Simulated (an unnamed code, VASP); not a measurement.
## One calculation of SrTe, two programs

INCAR

```
ALGO = Normal ; EDIFF = 1E-6
ENCUT = 500 ; GGA = PE
GGA_COMPAT = F ; ISIF = 2
ISMEAR = -1 ; LASPH = T
LCHARG = T ; LELF = T
LREAL = F ; LVHAR = T
LWAVE = F ; NBANDS = 15
NELM = 120 ; PREC = Accurate
SIGMA = 0.02
```

The input KPOINTS:

```
k-points
0
Gamma
  6 6 6
```

Contents of POSCAR:

```
SrTe
1.0
    0.0000000000      3.6689593246      3.6689593246
    3.6689593246      0.0000000000      3.6689593246
    3.6689593246      3.6689593246      0.0000000000
Sr Te
1 1
Direct
    0.0000000000      0.0000000000      0.0000000000
    0.2500000000      0.2500000000      0.2500000000
```

Input for the unnamed code:

```yaml
crystal:
  lattice:
    - [0.0, 3.6689593246, 3.6689593246]
    - [3.6689593246, 0.0, 3.6689593246]
    - [3.6689593246, 3.6689593246, 0.0]
  atoms:
    - { symbol: Sr, position: [0.0, 0.0, 0.0] }
    - { symbol: Te, position: [0.25, 0.25, 0.25] }
kpoints:
  mp_grid: { grid: [6, 6, 6] }
  band_path:
    path:
      - [0.0, 0.0, 0.0]
      - [-0.5, -0.5, 0.0]
      - [-0.375, -0.375, 0.25]
      - [-0.375, 0.0, 0.375]
      - [0.0, 0.0, 0.5]
      - [-0.5, -0.25, 0.25]
      - [0.0, 0.5, 0.5]
    npoints: 1
hamiltonian:
  xc: pbe
scf:
  occupations: { method: fermi_dirac, width: 0.02 }
  n_extra_bands: 4
output:
  forces: true
  stress: true
  eigenvalues: true
```

Change from the starting cell: hydrostatic strain -1.5%.

Alike in both runs: task single point; functional PBE; k mesh 6 × 6 × 6; occupations fermi-dirac, width 0.02 eV; no spin polarisation.

|  | VASP | unnamed code |
| --- | --- | --- |
| version | VASP 6.6.1 | unnamed code |
| potentials or method | VASP PAW PBE potentials, release 64 (Sr_sv, Te) | plane waves, PAW |
| plane-wave cutoff (eV) | 500 | 420 |
| valence electrons in the cell | 16 | 26 |

```csv
,VASP,unnamed code,unnamed code less VASP
gap on the k mesh at the Fermi level (eV),2.86,2.86,-0.002
pressure (GPa),1.3,1.3,-0.07
```

VASP's potentials hold 16 valence electrons a cell and the unnamed code's 26, so a difference there can come from the potentials and not from the codes.

Spin-orbit coupling is off throughout.

Run times:

- unnamed code: 1.2 s of wall time on 4 threads of an Arm Neoverse V1, started by `dft run input.yaml --threads 4 --pin off --max-ram 4608MiB --backend cpu --events-out ev --progress --plain --runs-dir out`.

Each run was timed once on a shared host, so it is rough. A time includes anything else that the run computed. The unnamed code was a development build.
